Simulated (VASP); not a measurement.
# Al5O8 (a cell with a defect) in VASP: notebook

Al5O8 (a cell with a defect) is run at these levels: PBEsol; tasks: single point.

All numbers are computed with VASP 6.6.1; they aren't measurements. Logs are shortened: lines on timing, memory, paths and dates and some standing lists are left out, and cuts for length are marked.

## (1) The cell of the first run

The cell holds a defect, 39 atoms: a = 7.015 Å, b = 7.015 Å, c = 7.015 Å, α = 85.77°, β = 85.77°, γ = 85.77°.

## (2) Single point, PBEsol, collinear spin (atoms taken out, then relaxed in part)

Contents of INCAR:

```
PREC = Accurate ; ENCUT = 520
EDIFF = 1E-7 ; ISMEAR = 0
SIGMA = 0.01 ; LREAL = Auto
LASPH = T ; NELM = 150
ALGO = Normal ; ISIF = 2
LWAVE = F ; LCHARG = T
ISPIN = 2 ; MAGMOM = 0 0 0 0 0 0 0 0 0 0 0 0 0 0 0 0 0 0 0.5 0 0 0.5 0 0 0.5 0 0 0 0 0.5 0 0 0 0 0.5 0 0.5 0 0
LORBIT = 11 ; GGA = PS
LELF = T ; LVHAR = T
NBANDS = 124 ; NELECT = 191.0
```

Contents of KPOINTS:

```
Automatic mesh
0
Gamma
  2 2 2
  0.5 0.5 0.5
```

Contents of POSCAR:

```
Al5O8
1.0
    0.0000000000      5.5123800749      4.3382851433
   -4.7738611801     -2.7561900374      4.3382851433
    4.7738611801     -2.7561900374      4.3382851433
Al O
15 24
Direct
    0.1529038257      0.6465665274      0.6449046240
    0.6465665274      0.6449046240      0.1529038257
    0.6449046240      0.1529038257      0.6465665274
    0.3351462915      0.3351462915      0.3351462915
    0.3520196357      0.8537833405      0.8522052925
    0.8537833405      0.8522052925      0.3520196357
    0.8522052925      0.3520196357      0.8537833405
    0.6458218917      0.6458218917      0.6458218917
    0.6499351592      0.1496987229      0.1472647055
    0.1496987229      0.1472647055      0.6499351592
    0.1472647055      0.6499351592      0.1496987229
    0.8520901840      0.8520901840      0.8520901840
    0.8669360694      0.3405587263      0.3448933229
    0.3405587263      0.3448933229      0.8669360694
    0.3448933229      0.8669360694      0.3405587263
    0.7514990673      0.4027318773      0.5964582851
    0.7532210903      0.9019530926      0.0971387160
    0.2494983299      0.9003144337      0.5928158762
    0.2560421684      0.4212944415      0.0961519044
    0.5930449452      0.4040115361      0.2531849308
    0.5987228297      0.9029699534      0.7474612828
    0.0963863128      0.8826881730      0.2598744141
    0.0952916149      0.4074053649      0.7571900691
    0.4027318773      0.5964582851      0.7514990673
    0.4212944415      0.0961519044      0.2560421684
    0.9019530926      0.0971387160      0.7532210903
    0.9003144337      0.5928158762      0.2494983299
    0.5964582851      0.7514990673      0.4027318773
    0.5928158762      0.2494983299      0.9003144337
    0.0961519044      0.2560421684      0.4212944415
    0.0971387160      0.7532210903      0.9019530926
    0.4040115361      0.2531849308      0.5930449452
    0.4074053649      0.7571900691      0.0952916149
    0.9029699534      0.7474612828      0.5987228297
    0.8826881730      0.2598744141      0.0963863128
    0.2531849308      0.5930449452      0.4040115361
    0.2598744141      0.0963863128      0.8826881730
    0.7571900691      0.0952916149      0.4074053649
    0.7474612828      0.5987228297      0.9029699534
```

Potentials or basis: VASP PAW PBE potentials, release 64 (Al, O).

Started as:

```bash
cat potpaw_PBE.64/Al/POTCAR potpaw_PBE.64/O/POTCAR > POTCAR
mpirun -np 1 vasp_std > vasp.out
```

OUTCAR:

```text
PREC = Accurate
   ENCUT = 520
   EDIFF = 1E-7
   ISMEAR = 0
   LREAL = Auto
   LASPH = T
   NELM = 150
   ISIF = 2
   ISPIN = 2
   LORBIT = 11
   GGA = PS
   NELECT = 191.0

 ion  position               nearest neighbor table
   1  0.153  0.647  0.645-  36 1.84  23 1.86  34 1.88  18 1.95  24 1.95  31 2.00   5 2.66  14 2.84
                            12 2.84  15 2.86   6 3.23   7 3.26   4 3.32
   2  0.647  0.645  0.153-  20 1.84  33 1.86  39 1.88  27 1.95  28 1.95  17 2.00   6 2.66  15 2.84
                            12 2.84  13 2.86   7 3.23   5 3.26   4 3.32
   3  0.645  0.153  0.647-  32 1.84  38 1.86  21 1.88  29 1.95  16 1.95  26 2.00   7 2.66  13 2.84
                            12 2.84  14 2.86   5 3.23   6 3.26   4 3.32
   4  0.335  0.335  0.335-  19 1.85  25 1.85  30 1.85  32 1.94  36 1.94  20 1.94  10 2.78  11 2.78
                             9 2.78  14 3.28  15 3.28  13 3.28   1 3.32   3 3.32   2 3.32
   5  0.352  0.854  0.852-  37 1.80  33 1.85  21 1.88  31 1.97  24 1.98  18 2.00   1 2.66  10 2.78
                            11 2.81   8 2.81   3 3.23   2 3.26
   6  0.854  0.852  0.352-  22 1.80  38 1.85  34 1.88  17 1.97  28 1.98  27 2.00   2 2.66  11 2.78
                             9 2.81   8 2.81   1 3.23   3 3.26
   7  0.852  0.352  0.854-  35 1.80  23 1.85  39 1.88  26 1.97  16 1.98  29 2.00   3 2.66   9 2.78
                            10 2.81   8 2.81   2 3.23   1 3.26
   8  0.646  0.646  0.646-  28 1.85  16 1.85  24 1.85  39 1.98  21 1.98  34 1.98  12 2.68   7 2.81
                             6 2.81   5 2.81  15 3.34  14 3.34  13 3.34
   9  0.650  0.150  0.147-  25 1.78  35 1.86  29 1.88  17 1.88  20 1.99  38 2.02  13 2.63   7 2.78
                             4 2.78   6 2.81  15 3.19  14 3.20  12 3.23
  10  0.150  0.147  0.650-  30 1.78  37 1.86  18 1.88  26 1.88  32 1.99  23 2.02  14 2.63   5 2.78
                             4 2.78   7 2.81  13 3.19  15 3.20  12 3.23
  11  0.147  0.650  0.150-  19 1.78  22 1.86  27 1.88  31 1.88  36 1.99  33 2.02  15 2.63   6 2.78
                             4 2.78   5 2.81  14 3.19  13 3.20  12 3.23
  12  0.852  0.852  0.852-  26 1.85  17 1.85  31 1.85  39 1.97  34 1.97  21 1.97   8 2.68   2 2.84
                             3 2.84   1 2.84  11 3.23  10 3.23   9 3.23
  13  0.867  0.341  0.345-  30 1.78  35 1.87  27 1.87  38 1.94  16 1.95  20 2.08   9 2.63   3 2.84
[... 15 lines left out ...]
  26  0.902  0.097  0.753-  12 1.85  10 1.88   7 1.97   3 2.00
  27  0.900  0.593  0.249-  13 1.87  11 1.88   2 1.95   6 2.00
  28  0.596  0.751  0.403-   8 1.85  15 1.95   2 1.95   6 1.98
  29  0.593  0.249  0.900-  14 1.87   9 1.88   3 1.95   7 2.00
  30  0.096  0.256  0.421-  10 1.78  13 1.78   4 1.85
  31  0.097  0.753  0.902-  12 1.85  11 1.88   5 1.97   1 2.00
  32  0.404  0.253  0.593-   3 1.84   4 1.94  10 1.99  14 2.08
  33  0.407  0.757  0.095-   5 1.85   2 1.86  15 1.94  11 2.02
  34  0.903  0.747  0.599-   6 1.88   1 1.88  12 1.97   8 1.98
  35  0.883  0.260  0.096-   7 1.80   9 1.86  13 1.87
  36  0.253  0.593  0.404-   1 1.84   4 1.94  11 1.99  15 2.08
  37  0.260  0.096  0.883-   5 1.80  10 1.86  14 1.87
  38  0.757  0.095  0.407-   6 1.85   3 1.86  13 1.94   9 2.02
  39  0.747  0.599  0.903-   7 1.88   2 1.88  12 1.97   8 1.98

  LATTYP: Found a trigonal (rhomboedric) cell.
 ALAT       =     7.0147738434
 COS(alpha) =     0.0737201435

  Lattice vectors:

 A1 = (   0.0000000000,   5.5123800749,   4.3382851433)
 A2 = (  -4.7738611801,  -2.7561900374,   4.3382851433)
 A3 = (   4.7738611801,  -2.7561900374,   4.3382851433)

Analysis of symmetry for initial positions (statically):
=====================================================================
 Subroutine PRICEL returns:
 Original cell was already a primitive cell.

 Routine SETGRP: Setting up the symmetry group for a
 trigonal (rhombohedral) supercell.

 Subroutine GETGRP returns: Found  3 space group operations
 (whereof  3 operations were pure point group operations)
 out of a pool of 12 trial point group operations.

The static configuration has the point symmetry C_3 .

Analysis of symmetry for dynamics (positions and initial velocities):
=====================================================================
 Subroutine PRICEL returns:
 Original cell was already a primitive cell.

 Routine SETGRP: Setting up the symmetry group for a
 trigonal (rhombohedral) supercell.

 Subroutine GETGRP returns: Found  3 space group operations
 (whereof  3 operations were pure point group operations)
 out of a pool of 12 trial point group operations.

The dynamic configuration has the point symmetry C_3 .

Analysis of structural, dynamic, and magnetic symmetry:
[... 155 lines left out ...]
   ICHARG =      2    charge: 1-file 2-atom 10-const
   ISPIN  =      2    spin polarized calculation?
   LNONCOLLINEAR =      F non collinear calculations
   LSORBIT =      F    spin-orbit coupling
   LASPH  =      T    aspherical Exc in radial PAW
[... 22 lines left out ...]
     AMIX_MAG =   1.60;   BMIX_MAG =  1.00
  volume/ion in A,a.u.               =       8.78        59.26
  Fermi-wavevector in a.u.,A,eV,Ry     =   1.347524  2.546451 24.705745  1.815821
  Thomas-Fermi vector in A             =   2.475268
   LORBIT       =     11    0 simple, 1 ext, 2 COOP (PROOUT), +10 PAW based schemes
   GGA     = PS    functional components
   LHFCALC =     F    Hartree Fock is set to
   AEXX    =    0.0000 exact exchange contribution
   IVDW    =     0    specifies the selected vdW correction
   LEPSILON=     F    determine dielectric tensor
   LRPA    =     F    only Hartree local field effects (RPA)
 spin polarized calculation
 Gauss-broadening in eV      SIGMA  =   0.01
  energy-cutoff  :      520.00
  volume of cell :      342.49
 maximum number of plane-waves:      9235
 NGX is ok and might be reduce to    54

 number of electron     190.9999971 magnetization       0.9999876

 Free energy of the ion-electron system (eV)
  ---------------------------------------------------
  ext. energy  EPLUGINS =         0.00000000
  ---------------------------------------------------
  free energy    TOTEN  =      -286.85077730 eV

  energy without entropy =     -286.84876921  energy(sigma->0) =     -286.84977325

 E-fermi :   5.9558     XC(G=0): -11.7795

 val. band max:        5.9547674508   @ k =   0.2500   0.2500   0.2500
 cond. band min:       5.9638816009   @ k =  -0.2500   0.2500   0.2500
 fundamental gap:      0.0091141500
 Fermi energy:         5.9558330606

 spin component 1

 k-point     1 :       0.2500    0.2500    0.2500
  band No.  band energies     occupation
      1     -13.5515      1.00000
      2     -12.8087      1.00000
      3     -12.7977      1.00000
      4     -12.6364      1.00000
      5     -12.2378      1.00000
      6     -12.2032      1.00000
[... 209 lines left out ...]
    106      15.3752      0.00000
    107      15.5007      0.00000
 Fermi energy:         5.9558330606

 spin component 2

 k-point     1 :       0.2500    0.2500    0.2500
  band No.  band energies     occupation
      1     -13.5222      1.00000
      2     -12.7796      1.00000
      3     -12.7538      1.00000
      4     -12.5992      1.00000
      5     -12.2062      1.00000
      6     -12.1285      1.00000
[... 209 lines left out ...]
    106      15.3912      0.00000
    107      15.5100      0.00000
 [bands above 107 left out]

------------------------ aborting loop because EDIFF is reached ----------------------------------------

  FORCE on cell =-STRESS in cart. coord.  units (eV):
  Direction    XX          YY          ZZ          XY          YZ          ZX
  --------------------------------------------------------------------------------------
  -------------------------------------------------------------------------------------
  Total       24.1176133     24.1176133     30.5492842     -0.0000000      0.0000000      0.0000000
  in kB      112.8227346    112.8227346    142.9102350     -0.0000000      0.0000000      0.0000000
  external PRESSURE =     122.8519014 kB  Pullay stress =       0.0000000 kB

 VOLUME and BASIS-vectors are now :
 -----------------------------------------------------------------------------
  energy-cutoff  :      520.00
  volume of cell :      342.49
      direct lattice vectors                 reciprocal lattice vectors
     0.000000000  5.512380075  4.338285143     0.000000000  0.120939895  0.076835275
    -4.773861180 -2.756190037  4.338285143    -0.104737021 -0.060469947  0.076835275
     4.773861180 -2.756190037  4.338285143     0.104737021 -0.060469947  0.076835275

 POSITION                                       TOTAL-FORCE (eV/Angst)
 -----------------------------------------------------------------------------------
     -0.00793     -2.71668      6.26611         0.003750     -0.004914     -0.000915
     -2.34874      1.36521      6.26611        -0.006130     -0.000791     -0.000915
      2.35668      1.35147      6.26611         0.002380      0.005705     -0.000915
      0.00000      0.00000      4.36188         0.000000      0.000000      0.003513
     -0.00753     -2.76156      8.92823         0.017146      0.016558     -0.001486
     -2.38782      1.38731      8.92823         0.005767     -0.023128     -0.001486
[... 31 lines left out ...]
      1.48999      2.78839      5.46575        -0.004198      0.003922     -0.000015
      1.45243     -0.01866      9.75747         0.006146     -0.002928     -0.003236
 -----------------------------------------------------------------------------------
    total drift:                                0.000000      0.000001      0.006607

  FREE ENERGIE OF THE ION-ELECTRON SYSTEM (eV)
  ---------------------------------------------------
  free  energy   TOTEN  =      -286.8507772960 eV

  energy  without entropy=     -286.8487692135  energy(sigma->0) =     -286.84977325

 total charge

# of ion       s       p       d       tot
------------------------------------------
    1        0.319   0.412   0.000   0.731
    2        0.319   0.412   0.000   0.731
    3        0.319   0.412   0.000   0.731
    4        0.318   0.418   0.000   0.736
    5        0.321   0.419   0.000   0.740
    6        0.321   0.419   0.000   0.740
[... 31 lines left out ...]
   38        1.544   3.636   0.000   5.180
   39        1.544   3.625   0.000   5.169
--------------------------------------------------
tot         41.937  93.152   0.000 135.089

 magnetization (x)

# of ion       s       p       d       tot
------------------------------------------
    1       -0.000  -0.000   0.000  -0.001
    2       -0.000  -0.000   0.000  -0.001
    3       -0.000  -0.000   0.000  -0.001
    4       -0.001   0.001   0.000  -0.000
    5       -0.001  -0.001   0.000  -0.001
    6       -0.001  -0.001   0.000  -0.001
[... 31 lines left out ...]
   38       -0.000   0.004   0.000   0.004
   39       -0.000   0.004   0.000   0.004
--------------------------------------------------
tot          0.004   0.838   0.000   0.842
```

Run time: 6.1 min. Hardware: 1 thread of Intel Xeon Platinum 8488C (Sapphire Rapids), shared host; peak memory 0.55 GiB.

What came out:

- Free energy: -286.8508 eV
- Largest force: 0.030 eV/Å
- Net moment: 1.00 μB per cell
- Site moments: Al -0.00; O +0.00, +0.01, +0.02, +0.07, +0.16 (each value once) μB
- Valence electrons inside the program's atomic spheres: Al 0.73, 0.74, 0.76 (each value once); O 5.16, 5.17, 5.20, 5.14, 5.18 (each value once)

Forces on the atoms (eV/Å):
```
Al   0.004 -0.005 -0.001
Al  -0.006 -0.001 -0.001
Al   0.002  0.006 -0.001
Al   0.000  0.000  0.004
Al   0.017  0.017 -0.001
Al   0.006 -0.023 -0.001
Al  -0.023  0.007 -0.001
Al   0.000  0.000  0.005
Al   0.003  0.011 -0.005
Al   0.008 -0.008 -0.005
Al  -0.011 -0.003 -0.005
Al   0.000  0.000 -0.009
Al  -0.004 -0.025 -0.016
Al  -0.019  0.016 -0.016
Al   0.024  0.009 -0.016
O   -0.001  0.017 -0.006
O    0.005 -0.008  0.006
O   -0.003 -0.002  0.006
O    0.013  0.007  0.012
O    0.018 -0.001  0.000
O   -0.006 -0.004 -0.003
O   -0.007 -0.003  0.008
O    0.005  0.002  0.000
O    0.015 -0.008 -0.006
O    0.000 -0.015  0.012
O   -0.009 -0.001  0.006
O   -0.001  0.003  0.006
O   -0.014 -0.009 -0.006
O    0.003 -0.001  0.006
O   -0.013  0.008  0.012
O    0.004  0.009  0.006
O   -0.010 -0.015  0.000
O   -0.001 -0.006  0.000
O   -0.001  0.007 -0.003
O    0.001  0.008  0.008
O   -0.008  0.016  0.000
O    0.006 -0.005  0.008
O   -0.004  0.004  0.000
O    0.006 -0.003 -0.003
```

Caveat: the cell carries a net charge on a neutralising background, which shifts energy and pressure; the cell differs from its parent crystal (atoms taken out, then relaxed in part); the cell is charged against a uniform background, so pressure and absolute levels hang on convention; the PAW data sets were made with another functional, which shifts forces and pressure a little.

## (3) Single point, PBEsol, collinear spin (atoms taken out, then relaxed in part)

Contents of INCAR:

```
  PREC = Accurate
  ENCUT = 520
  EDIFF = 1E-6
  ISMEAR = 0
  SIGMA = 0.01
  LREAL = Auto
  LASPH = True
  NELM = 150
  ALGO = Normal
  ISIF = 2
  LWAVE = False
  LCHARG = False
  ISPIN = 2
  MAGMOM = 0 0 0 0 0 0 0 0 0 0 0 0 0 0 0 0 0 0 0.333 0 0 0.333 0 0 0.333 0 0 0 0 0.333 0 0 0 0 0.333 0 0.333 0 0
  LORBIT = 11
  GGA = PS
  NBANDS = 124
  NELECT = 190.0
```

KPOINTS is that of step 2.

Contents of POSCAR:

```
Al5O8
1.0
    0.0000000000      5.5123800749      4.3382851433
   -4.7738611801     -2.7561900374      4.3382851433
    4.7738611801     -2.7561900374      4.3382851433
Al O
15 24
Direct
    0.1511277219      0.6475771157      0.6455887921
    0.6475771157      0.6455887921      0.1511277219
    0.6455887921      0.1511277219      0.6475771157
    0.3355092418      0.3355092418      0.3355092418
    0.3535302001      0.8514776597      0.8515992321
    0.8514776597      0.8515992321      0.3535302001
    0.8515992321      0.3535302001      0.8514776597
    0.6460123415      0.6460123415      0.6460123415
    0.6503017795      0.1477223493      0.1458178528
    0.1477223493      0.1458178528      0.6503017795
    0.1458178528      0.6503017795      0.1477223493
    0.8518894262      0.8518894262      0.8518894262
    0.8637612490      0.3430703871      0.3478268209
    0.3430703871      0.3478268209      0.8637612490
    0.3478268209      0.8637612490      0.3430703871
    0.7506936247      0.4024987042      0.5963066201
    0.7540688065      0.9021517335      0.0974502212
    0.2495623813      0.9005413301      0.5934756786
    0.2571813630      0.4207282542      0.0953644942
    0.5940705101      0.4031879263      0.2515283714
    0.5986743436      0.9026404037      0.7477765643
    0.0969640876      0.8826435115      0.2627702578
    0.0957993383      0.4068923699      0.7562959629
    0.4024987042      0.5963066201      0.7506936247
    0.4207282542      0.0953644942      0.2571813630
    0.9021517335      0.0974502212      0.7540688065
    0.9005413301      0.5934756786      0.2495623813
    0.5963066201      0.7506936247      0.4024987042
    0.5934756786      0.2495623813      0.9005413301
    0.0953644942      0.2571813630      0.4207282542
    0.0974502212      0.7540688065      0.9021517335
    0.4031879263      0.2515283714      0.5940705101
    0.4068923699      0.7562959629      0.0957993383
    0.9026404037      0.7477765643      0.5986743436
    0.8826435115      0.2627702578      0.0969640876
    0.2515283714      0.5940705101      0.4031879263
    0.2627702578      0.0969640876      0.8826435115
    0.7562959629      0.0957993383      0.4068923699
    0.7477765643      0.5986743436      0.9026404037
```

Potentials or basis: VASP PAW PBE potentials, release 64 (Al, O).

Started as:

```bash
cat potpaw_PBE.64/Al/POTCAR potpaw_PBE.64/O/POTCAR > POTCAR
mpirun -np 1 vasp_std > vasp.out
```

It took 7.6 min on 1 thread of Intel Xeon Platinum 8259CL at 2.50GHz (Skylake/Cascade Lake), shared host; peak memory 0.55 GiB.

The run converged. Its results:

| Property | Result |
| --- | --- |
| Free energy | -292.7182 eV |
| Largest force | 0.024 eV/Å |
| Net moment | 2.00 μB per cell |
| Site moments | Al -0.00; O +0.01, +0.02, +0.10, +0.12, +0.27, +0.03 (each value once) μB |
| Valence electrons inside the program's atomic spheres | Al 0.72, 0.73, 0.75 (each value once); O 5.16, 5.17, 5.12, 5.09 (each value once) |

Forces in eV/Å, atoms in the order of the input:
```
Al   0.010  0.005 -0.007
Al  -0.001 -0.011 -0.007
Al  -0.009  0.006 -0.007
Al   0.000  0.000 -0.004
Al   0.020  0.008 -0.007
Al  -0.003 -0.021 -0.007
Al  -0.017  0.013 -0.007
Al   0.000  0.000 -0.002
Al   0.005  0.004 -0.012
Al   0.001 -0.006 -0.012
Al  -0.006  0.002 -0.012
Al   0.000  0.000 -0.006
Al   0.000 -0.018 -0.014
Al  -0.016  0.008 -0.014
Al   0.015  0.009 -0.014
O    0.003  0.010 -0.006
O    0.003 -0.008  0.009
O    0.001  0.001  0.005
O    0.008  0.001  0.011
O    0.009  0.008  0.009
O   -0.007  0.000 -0.001
O   -0.015  0.000  0.019
O    0.002  0.005 -0.003
O    0.007 -0.008 -0.006
O   -0.003 -0.008  0.011
O   -0.009  0.001  0.009
O    0.000 -0.001  0.005
O   -0.010 -0.002 -0.006
O   -0.001  0.001  0.005
O   -0.005  0.006  0.011
O    0.005  0.007  0.009
O    0.002 -0.012  0.009
O    0.003 -0.004 -0.003
O    0.004  0.006 -0.001
O    0.008  0.013  0.019
O   -0.011  0.004  0.009
O    0.007 -0.013  0.019
O   -0.005  0.000 -0.003
O    0.003 -0.006 -0.001
```

Levels at points of the mesh, in eV from the Fermi level:
Spin up:
```
           k point  band 93  band 94  band 95  band 96  band 97  band 98  band 99  band 100
(0.25, 0.25, 0.25)    -0.53    -0.47    -0.37    -0.26     6.82     8.77     8.82      8.84
```
Spin down:
```tsv
k point	band 91	band 92	band 93	band 94	band 95	band 96	band 97	band 98
(0.25, 0.25, 0.25)	-0.58	-0.33	-0.17	-0.07	0.15	0.16	6.87	8.79
```

Caveat: the cell carries a net charge on a neutralising background, which shifts energy and pressure; the cell differs from its parent crystal (atoms taken out, then relaxed in part); the cell is charged against a uniform background, so pressure and absolute levels hang on convention; the PAW data sets were made with another functional, which shifts forces and pressure a little.
